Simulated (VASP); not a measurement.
# AlIn in VASP: notebook, part 2 of 2

VASP 6.6.1.

## 3. Single point, PBE (volume scaled by 1.04)

File INCAR:

```
SYSTEM = AlIn
  ALGO = Normal
  EDIFF = 1E-6
  ENCUT = 520
  GGA = PE
  ISIF = 2
  ISMEAR = -1
  LASPH = .True.
  LCHARG = .False.
  LREAL = .False.
  LWAVE = .False.
  NBANDS = 15
  NELM = 60
  PREC = Accurate
  SIGMA = 0.05
```

File KPOINTS:

```
k-points
0
Gamma
  10 10 5
  0 0 0
```

File POSCAR:

```
AlIn
1.0
    3.0943205300      0.0000000000      0.0000000000
   -1.5471653308      2.6797660967      0.0000000000
    0.0000000000      0.0000000000      5.9047132687
Al In
1 1
Direct
    0.0000000000      0.0000000000      0.0000000000
    0.0000000000      0.0000000000      0.5000000000
```

Potentials or basis: VASP PAW PBE potentials, release 64 (Al, In_d).

On the command line:

```
> cat potpaw_PBE.64/Al/POTCAR potpaw_PBE.64/In_d/POTCAR > POTCAR
> mpirun -np 1 vasp_std > vasp.out
```

OUTCAR:

```text
SYSTEM = AlIn
   EDIFF = 1E-6
   ENCUT = 520
   GGA = PE
   ISIF = 2
   ISMEAR = -1
   LASPH = .True.
   LREAL = .False.
   NELM = 60
   PREC = Accurate

 ion  position               nearest neighbor table
   1  0.000  0.000  0.000-   2 2.95   2 2.95
   2  0.000  0.000  0.500-   1 2.95   1 2.95

  LATTYP: Found a hexagonal cell.
 ALAT       =     3.0943205300
 C/A-ratio  =     1.9082422818

  Lattice vectors:

 A1 = (   3.0943205300,   0.0000000000,   0.0000000000)
 A2 = (  -1.5471653308,   2.6797660967,   0.0000000000)
 A3 = (   0.0000000000,   0.0000000000,   5.9047132687)

Analysis of symmetry for initial positions (statically):
=====================================================================
 Subroutine PRICEL returns:
 Original cell was already a primitive cell.

 Routine SETGRP: Setting up the symmetry group for a
 hexagonal supercell.

 Subroutine GETGRP returns: Found 24 space group operations
 (whereof 24 operations were pure point group operations)
 out of a pool of 24 trial point group operations.

The static configuration has the point symmetry D_6h.

Analysis of symmetry for dynamics (positions and initial velocities):
=====================================================================
 Subroutine PRICEL returns:
 Original cell was already a primitive cell.

 Routine SETGRP: Setting up the symmetry group for a
 hexagonal supercell.

 Subroutine GETGRP returns: Found 24 space group operations
 (whereof 24 operations were pure point group operations)
 out of a pool of 24 trial point group operations.

The dynamic configuration has the point symmetry D_6h.

 Subroutine INISYM returns: Found 24 space group operations
 (whereof 24 operations are pure point group operations),
 and found     1 'primitive' translations

----------------------------------------------------------------------------------------

                                     Primitive cell

  volume of cell :      48.9622

  direct lattice vectors                    reciprocal lattice vectors
     3.094320530  0.000000000  0.000000000     0.323172726  0.186584060  0.000000000
    -1.547165331  2.679766097  0.000000000     0.000000000  0.373166897  0.000000000
     0.000000000  0.000000000  5.904713269     0.000000000  0.000000000  0.169356234

  length of vectors
     3.094320530  3.094328181  5.904713269     0.373167820  0.373166897  0.169356234

  position of ions in fractional coordinates (direct lattice)
     0.000000000  0.000000000  0.000000000
     0.000000000  0.000000000  0.500000000

  ion indices of the primitive-cell ions
   primitive index   ion index
                 1           1
                 2           2

----------------------------------------------------------------------------------------

 KPOINTS: k-points

Automatic generation of k-mesh.
 Grid dimensions read from file:
 generate k-points for:   10   10    5

 Generating k-lattice:

  Cartesian coordinates                     Fractional coordinates (reciprocal lattice)
     0.032317273  0.018658406  0.000000000     0.100000000  0.000000000  0.000000000
     0.000000000  0.037316690  0.000000000     0.000000000  0.100000000  0.000000000
     0.000000000  0.000000000  0.033871247     0.000000000  0.000000000  0.200000000

  Length of vectors
     0.037316782  0.037316690  0.033871247

  Shift w.r.t. Gamma in fractional coordinates (k-lattice)
     0.000000000  0.000000000  0.000000000

 Subroutine IBZKPT returns following result:
 ===========================================

 Found     42 irreducible k-points:

 Following reciprocal coordinates:
            Coordinates               Weight
  0.000000  0.000000  0.000000      1.000000
  0.100000 -0.000000  0.000000      6.000000
  0.200000 -0.000000  0.000000      6.000000
  0.300000 -0.000000  0.000000      6.000000
  0.400000  0.000000  0.000000      6.000000
  0.500000  0.000000  0.000000      3.000000
[... 16 lines left out ...]
  0.300000  0.100000  0.200000     24.000000
  0.400000  0.100000  0.200000     24.000000
 [... further k-points ...]
   k-points           NKPTS =     42   k-points in BZ     NKDIM =     42   number of bands    NBANDS=     15
   number of dos      NEDOS =    301   number of ions     NIONS =      2
   total plane-waves  NPLWV =  27648
   dimension x,y,z NGX =    24 NGY =   24 NGZ =   48
   dimension x,y,z NGXF=    48 NGYF=   48 NGZF=   96
   ions per type =               1   1
   NGX,Y,Z   is equivalent  to a cutoff of  12.89, 12.89, 13.51 a.u.
   NGXF,Y,Z  is equivalent  to a cutoff of  25.79, 25.79, 27.03 a.u.
 SYSTEM =  AlIn
   PREC   = accura    normal or accurate (medium, high low for compatibility)
   ISTART =      0    job   : 0-new  1-cont  2-samecut
   ICHARG =      2    charge: 1-file 2-atom 10-const
   ISPIN  =      1    spin polarized calculation?
   LNONCOLLINEAR =      F non collinear calculations
   LSORBIT =      F    spin-orbit coupling
   LASPH  =      T    aspherical Exc in radial PAW
   ENCUT  =  520.0 eV  38.22 Ry    6.18 a.u.   5.75  5.75 10.98*2*pi/ulx,y,z
   NELM   =     60;   NELMIN=  2; NELMDL= -5     # of ELM steps
   EDIFF  = 0.1E-05   stopping-criterion for ELM
   LREAL  =      F    real-space projection
[... 7 lines left out ...]
   TEBEG  =    0.0;   TEEND  =   0.0 temperature during run
   PSTRESS=    0.0 pullay stress
   NELECT =      16.0000    total number of electrons
   NUPDOWN=      -1.0000    fix difference up-down
   EMIN   =  10.00;   EMAX   =-10.00  energy-range for DOS
   EFERMI =   0.00;   METHOD = LEGACY
   ISMEAR =    -1;   SIGMA  =   0.05  broadening in eV -4-tet -1-fermi 0-gaus
   EFERMI_NEDOS =   21; number of points for ismear=-14 and -15
   IALGO  =     38    algorithm
   IMIX   =      4    mixing-type and parameters
     AMIX     =   0.40;   BMIX     =  1.00
     AMIX_MAG =   1.60;   BMIX_MAG =  1.00
  volume/ion in A,a.u.               =      24.48       165.21
  Fermi-wavevector in a.u.,A,eV,Ry     =   1.127616  2.130885 17.300045  1.271517
  Thomas-Fermi vector in A             =   2.264303
   LORBIT       =      0    0 simple, 1 ext, 2 COOP (PROOUT), +10 PAW based schemes
   GGA     = PE    functional components
   LHFCALC =     F    Hartree Fock is set to
   AEXX    =    0.0000 exact exchange contribution
   IVDW    =     0    specifies the selected vdW correction
   LEPSILON=     F    determine dielectric tensor
   LRPA    =     F    only Hartree local field effects (RPA)
 non-spin polarized calculation
  energy-cutoff  :      520.00
  volume of cell :       48.96
 maximum number of plane-waves:      1334
 NGX is ok and might be reduce to    24
   NGX = 11   NGY = 11   NGZ = 21

 number of electron      16.0000007 magnetization

 Free energy of the ion-electron system (eV)
  ---------------------------------------------------
  ext. energy  EPLUGINS =         0.00000000
  ---------------------------------------------------
  free energy    TOTEN  =        -5.76583580 eV

  energy without entropy =       -5.74765932  energy(sigma->0) =       -5.75674756

 E-fermi :   6.1717     XC(G=0):  -9.6659

 val. band max:        6.1473595675   @ k =   0.5000   0.0000   0.0000
 cond. band min:       6.1844915580   @ k =   0.3000   0.3000   0.4000
 fundamental gap:      0.0371319905
 Fermi energy:         6.1716616261

 k-point     1 :       0.0000    0.0000    0.0000
  band No.  band energies     occupation
      1      -8.6524      2.00000
      2      -8.5126      2.00000
      3      -8.5126      2.00000
      4      -8.1671      2.00000
      5      -8.1671      2.00000
      6      -3.1537      2.00000
      7       0.7145      2.00000
      8       2.4398      2.00000
      9      13.4928      0.00000
     10      15.2549      0.00000
     11      15.9546      0.00000
     12      15.9546      0.00000
     13      17.8833      0.00000
     14      17.8834      0.00000
     15      18.9853      0.00000
[... 397 lines left out ...]
 k-point    24 :       0.4000    0.1000    0.2000
  band No.  band energies     occupation
      1      -8.7159      2.00000
      2      -8.4698      2.00000
      3      -8.2535      2.00000
      4      -8.2226      2.00000
      5      -8.0521      2.00000
      6       1.6112      2.00000
      7       3.9655      2.00000
      8       4.1178      2.00000
      9       6.1183      1.48807
     10       8.0526      0.00000
     11      10.1721      0.00000
     12      11.0043      0.00000
     13      12.6994      0.00000
     14      15.2350      0.00000
     15      16.4263      0.00000

 [... further k-points ...]

------------------------ aborting loop because EDIFF is reached ----------------------------------------

  FORCE on cell =-STRESS in cart. coord.  units (eV):
  Direction    XX          YY          ZZ          XY          YZ          ZX
  --------------------------------------------------------------------------------------
  -------------------------------------------------------------------------------------
  Total       -0.4373068     -0.4373088     -0.7113322      0.0000008     -0.0000000      0.0000000
  in kB      -14.3098750    -14.3099381    -23.2767346      0.0000271     -0.0000000      0.0000000
  external PRESSURE =     -17.2988492 kB  Pullay stress =       0.0000000 kB

 VOLUME and BASIS-vectors are now :
 -----------------------------------------------------------------------------
  energy-cutoff  :      520.00
  volume of cell :       48.96
      direct lattice vectors                 reciprocal lattice vectors
     3.094320530  0.000000000  0.000000000     0.323172726  0.186584060  0.000000000
    -1.547165331  2.679766097  0.000000000     0.000000000  0.373166897  0.000000000
     0.000000000  0.000000000  5.904713269     0.000000000  0.000000000  0.169356234

 POSITION                                       TOTAL-FORCE (eV/Angst)
 -----------------------------------------------------------------------------------
      0.00000      0.00000      0.00000         0.000000      0.000000      0.000000
      0.00000      0.00000      2.95236        -0.000000      0.000000      0.000000
 -----------------------------------------------------------------------------------
    total drift:                               -0.000000      0.000000      0.000000

  FREE ENERGIE OF THE ION-ELECTRON SYSTEM (eV)
  ---------------------------------------------------
  free  energy   TOTEN  =        -5.7658358044 eV

  energy  without entropy=       -5.7476593195  energy(sigma->0) =       -5.75674756
```

OSZICAR:

```text
N       E                     dE             d eps       ncg     rms          rms(c)
DAV:   1     0.886112540323E+02    0.88611E+02   -0.72097E+03  1274   0.116E+03
DAV:   2    -0.860644840321E+00   -0.89472E+02   -0.85340E+02  1379   0.277E+02
DAV:   3    -0.569137024215E+01   -0.48307E+01   -0.47939E+01  1645   0.611E+01
DAV:   4    -0.582087470412E+01   -0.12950E+00   -0.12945E+00  1583   0.106E+01
DAV:   5    -0.582962095479E+01   -0.87463E-02   -0.87461E-02  1921   0.244E+00    0.300E+00
DAV:   6    -0.577526142895E+01    0.54360E-01   -0.92230E-02  1624   0.511E+00    0.160E+00
DAV:   7    -0.576711162901E+01    0.81498E-02   -0.19144E-02  1624   0.154E+00    0.412E-01
DAV:   8    -0.576598077656E+01    0.11309E-02   -0.11153E-03  1604   0.247E-01    0.155E-01
DAV:   9    -0.576583447302E+01    0.14630E-03   -0.27014E-04  1491   0.163E-01    0.418E-02
DAV:  10    -0.576583573070E+01   -0.12577E-05   -0.14515E-05  1645   0.310E-02    0.108E-02
DAV:  11    -0.576583580435E+01   -0.73648E-07   -0.26556E-06  1393   0.245E-02
   1 F= -.57658358E+01 E0= -.57567476E+01  d E =-.181765E-01
```

stdout:

```text
POSCAR found type information on POSCAR AlIn
 POSCAR found :  2 types and       2 ions
 scaLAPACK will be used
 LDA part: xc-table for (Slater+PW92), standard interpolation
 POSCAR, INCAR and KPOINTS ok, starting setup
 FFT: planning ... GRIDC
 FFT: planning ... GRID_SOFT
 FFT: planning ... GRID
 WAVECAR not read
 entering main loop
```

Run time: 38 s. Hardware: 1 thread of AMD EPYC 7R13, shared host; peak memory 0.15 GiB.

What came out:

```yaml
Free_energy: -5.7658 eV
Pressure: -1.7 GPa
Band_gap_on_the_k_mesh: zero (band 8 reaches 7.80 eV, above the bottom of band 9 at 4.34 eV)
```

Levels at points of the mesh, in eV from the Fermi level:
| k point | band 4 | band 5 | band 6 | band 7 | band 8 | band 9 | band 10 | band 11 | band 12 | band 13 |
| --- | --- | --- | --- | --- | --- | --- | --- | --- | --- | --- |
| (0.00, 0.00, 0.00) | -14.34 | -14.34 | -9.33 | -5.46 | -3.73 | 7.32 | 9.08 | 9.78 | 9.78 | 11.71 |
| (0.50, 0.00, 0.00) | -14.38 | -14.18 | -4.16 | -3.35 | -0.48 | -0.02 | 0.21 | 3.51 | 5.72 | 7.76 |

Caveat: spin-orbit coupling is left out, which moves the levels of the heavy elements.

## 4. Single point, PBE (volume scaled by 1.06)

File INCAR:

```
PREC = Accurate
ENCUT = 520
EDIFF = 1E-6
ISMEAR = -1
SIGMA = 0.05
LREAL = False
LASPH = True
NELM = 80
ALGO = Normal
ISIF = 2
LWAVE = False
LCHARG = False
GGA = PE
NBANDS = 15
```

File KPOINTS:

```
regular mesh
0
Gamma
  10 10 5
```

File POSCAR:

```
AlIn
1.0
    3.1140301093      0.0000000000      0.0000000000
   -1.5570201527      2.6968351308      0.0000000000
    0.0000000000      0.0000000000      5.9423239213
Al In
1 1
Direct
    0.0000000000      0.0000000000      0.0000000000
    0.0000000000      0.0000000000      0.5000000000
```

Potentials or basis: VASP PAW PBE potentials, release 64 (Al, In_d).

On the command line:

```
> cat potpaw_PBE.64/Al/POTCAR potpaw_PBE.64/In_d/POTCAR > POTCAR
> mpirun -np 1 vasp_std > vasp.out
```

OUTCAR:

```text
PREC = Accurate
   ENCUT = 520
   EDIFF = 1E-6
   ISMEAR = -1
   LREAL = False
   LASPH = True
   NELM = 80
   ISIF = 2
   GGA = PE

 ion  position               nearest neighbor table
   1  0.000  0.000  0.000-   2 2.97   2 2.97
   2  0.000  0.000  0.500-   1 2.97   1 2.97

  LATTYP: Found a hexagonal cell.
 ALAT       =     3.1140301093
 C/A-ratio  =     1.9082422818

  Lattice vectors:

[... 616 lines left out ...]

 [... further k-points ...]

------------------------ aborting loop because EDIFF is reached ----------------------------------------

  FORCE on cell =-STRESS in cart. coord.  units (eV):
  Direction    XX          YY          ZZ          XY          YZ          ZX
  --------------------------------------------------------------------------------------
  -------------------------------------------------------------------------------------
  Total       -0.6607310     -0.6607339     -0.9053645      0.0000012      0.0000000      0.0000000
  in kB      -21.2129813    -21.2130749    -29.0670191      0.0000401      0.0000000      0.0000000
  external PRESSURE =     -23.8310251 kB  Pullay stress =       0.0000000 kB

 VOLUME and BASIS-vectors are now :
 -----------------------------------------------------------------------------
  energy-cutoff  :      520.00
  volume of cell :       49.90
      direct lattice vectors                 reciprocal lattice vectors
     3.114030109  0.000000000  0.000000000     0.321127274  0.185403116  0.000000000
    -1.557020153  2.696835131  0.000000000     0.000000000  0.370805018  0.000000000
     0.000000000  0.000000000  5.942323921     0.000000000  0.000000000  0.168284330

 POSITION                                       TOTAL-FORCE (eV/Angst)
 -----------------------------------------------------------------------------------
      0.00000      0.00000      0.00000        -0.000000      0.000000      0.000000
      0.00000      0.00000      2.97116         0.000000      0.000000      0.000000
 -----------------------------------------------------------------------------------
    total drift:                                0.000000     -0.000000      0.000000

  FREE ENERGIE OF THE ION-ELECTRON SYSTEM (eV)
  ---------------------------------------------------
  free  energy   TOTEN  =        -5.7539848919 eV

  energy  without entropy=       -5.7358755486  energy(sigma->0) =       -5.74493022
```

OSZICAR:

```text
N       E                     dE             d eps       ncg     rms          rms(c)
DAV:   1     0.872717017304E+02    0.87272E+02   -0.72380E+03  1260   0.114E+03
DAV:   2    -0.108172263501E+01   -0.88353E+02   -0.84091E+02  1372   0.273E+02
DAV:   3    -0.568396203686E+01   -0.46022E+01   -0.45766E+01  1645   0.601E+01
DAV:   4    -0.580702384066E+01   -0.12306E+00   -0.12302E+00  1560   0.104E+01
DAV:   5    -0.581346672560E+01   -0.64429E-02   -0.64427E-02  1894   0.202E+00    0.290E+00
DAV:   6    -0.576294732156E+01    0.50519E-01   -0.90678E-02  1589   0.490E+00    0.155E+00
DAV:   7    -0.575513477820E+01    0.78125E-02   -0.19271E-02  1617   0.154E+00    0.391E-01
DAV:   8    -0.575411825817E+01    0.10165E-02   -0.10821E-03  1590   0.241E-01    0.153E-01
DAV:   9    -0.575398291317E+01    0.13534E-03   -0.27194E-04  1533   0.163E-01    0.410E-02
DAV:  10    -0.575398494404E+01   -0.20309E-05   -0.14968E-05  1659   0.319E-02    0.956E-03
DAV:  11    -0.575398489187E+01    0.52170E-07   -0.27826E-06  1379   0.248E-02
   1 F= -.57539849E+01 E0= -.57449302E+01  d E =-.181093E-01
```

It took 38 s on 1 thread of AMD EPYC 7R13, shared host; peak memory 0.16 GiB.

What came out:

| Quantity | Value |
| --- | --- |
| Free energy | -5.7540 eV |
| Pressure | -2.4 GPa |
| Band gap on the k mesh | zero (band 8 reaches 7.60 eV, above the bottom of band 9 at 4.20 eV) |

Caveat: spin-orbit coupling is left out, which moves the levels of the heavy elements.

## 5. Single point, PBE (atoms moved at random)

File INCAR:

```
  PREC = Accurate
  ENCUT = 520
  EDIFF = 1E-6
  ISMEAR = -1
  SIGMA = 0.05
  LREAL = False
  LASPH = True
  NELM = 100
  ALGO = Fast
  ISIF = 2
  LWAVE = False
  LCHARG = False
  GGA = PE
  NBANDS = 15
```

File KPOINTS:

```
Automatic mesh
0
Gamma
  10 10 5
```

File POSCAR:

```
AlIn
1.0
    3.0541300000      0.0000000000      0.0000000000
   -1.5270700000      2.6449600000      0.0000000000
    0.0000000000      0.0000000000      5.8280200000
Al In
1 1
Direct
    0.0086010000      0.0187110000      0.0049970000
    0.0123300000      0.0018390000      0.5068790000
```

On the command line:

```
> cat potpaw_PBE.64/Al/POTCAR potpaw_PBE.64/In_d/POTCAR > POTCAR
> mpirun -np 1 vasp_std > vasp.out
```

Run time: 4.8 min. Hardware: 1 thread of AMD EPYC 7R13, shared host; peak memory 0.27 GiB.

It converged, with:

```yaml
Free_energy: -5.7768 eV
Pressure: -0.1 GPa
Largest_force: 0.034 eV/Å
Band_gap_on_the_k_mesh: zero (band 8 reaches 8.22 eV, above the bottom of band 9 at 4.64 eV)
```

Forces on the atoms (eV/Å):
```
Al  -0.002  0.002  0.034
In   0.002 -0.002 -0.034
```

Stress tensor (GPa, compression positive):
```
 0.25  0.00 -0.01
 0.00  0.25  0.01
-0.01  0.01 -0.85
```

Levels at points of the mesh, in eV from the Fermi level:
```csv
k point,band 6,band 7,band 8,band 9,band 10,band 11
"(0.00, 0.00, 0.00)",-9.57,-5.52,-3.89,7.53,9.27,10.15
"(0.50, 0.00, 0.00)",-4.17,-3.50,-0.51,0.15,0.20,3.50
"(0.00, 0.50, 0.00)",-4.17,-3.50,-0.51,0.15,0.20,3.50
"(0.50, 0.50, 0.00)",-4.17,-3.50,-0.51,0.15,0.20,3.50
```

Caveat: the cell differs from its parent crystal (atoms moved at random); spin-orbit coupling is left out, which moves the levels of the heavy elements.

## 6. Summary

| cell | gap on the mesh (eV) | pressure (GPa) |
| --- | --- | --- |
| a = 3.074, b = 3.074, c = 5.867 Å, angles 90.0, 90.0, 120.0°, 2 atoms | none | -1.0 |
| a = 3.094, b = 3.094, c = 5.905 Å, angles 90.0, 90.0, 120.0°, 2 atoms | none | -1.7 |
| a = 3.114, b = 3.114, c = 5.942 Å, angles 90.0, 90.0, 120.0°, 2 atoms | none | -2.4 |
| a = 3.054, b = 3.054, c = 5.828 Å, angles 90.0, 90.0, 120.0°, 2 atoms | none | -0.1 |

Alike in all rows: task single point; level PBE; potentials or basis VASP PAW PBE potentials, release 64 (Al, In_d); no spin polarisation; k mesh 10 × 10 × 5; cutoff (eV) 520; smearing fermi-dirac 0.05 eV.

Caveats: spin-orbit coupling is left out, which moves the levels of the heavy elements.

Absolute energies hang on the potentials; compare differences alone.
